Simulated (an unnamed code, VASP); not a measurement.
# Cd in VASP and in the unnamed code

```xyz
2
Lattice="2.9689 0.0000 0.0000 -1.4845 2.5712 0.0000 0.0000 0.0000 5.5989" Properties=species:S:1:pos:R:3 pbc="T T T"
Cd    0.0000    1.7141    1.3997
Cd    1.4845    0.8571    4.1991
```

Change from the starting cell: volume scaled by 0.99, crystal datasets.

Alike in both runs: task electric field gradients; functional PBEsol; k mesh 14 × 14 × 7; occupations fermi-dirac, width 0.05 eV; no spin polarisation.

```csv
,VASP,unnamed code
version,VASP 6.6.1,unnamed code
potentials or method,"VASP PAW PBE potentials, release 64 (Cd), cutoff 520 eV","all-electron PAW with datasets made for the crystal, scalar-relativistic"
```

The unnamed code gave:

```
pressure (GPa)                                                : -0.9
traceless stress, the component that is largest in VASP (GPa) : -0.35
size of Vzz on the site where it differs most (V/Å²)          : 78.1
```

Problem. Estimate VASP's values.

Solution. Pressure (GPa): -0.5; traceless stress, the component that is largest in VASP (GPa): -0.51; size of Vzz on the site where it differs most (V/Å²): 83.2.

VASP's potentials were made for PBE, not for PBEsol. The unnamed code ran all-electron here, and VASP with PAW potentials.

Run times:

- unnamed code: 5.3 s of wall time on 1 thread of an Intel Xeon 6975P-C (Granite Rapids), started by `dft run input.yaml --threads 1 --pin off --max-ram 3072MiB --backend cpu --events-out ev --progress --plain --runs-dir out`.

Each time is that of a single run on a host shared with other jobs, which can slow it. A time includes anything else that the run computed. The unnamed code was a development build. These times show the scale of the cost.
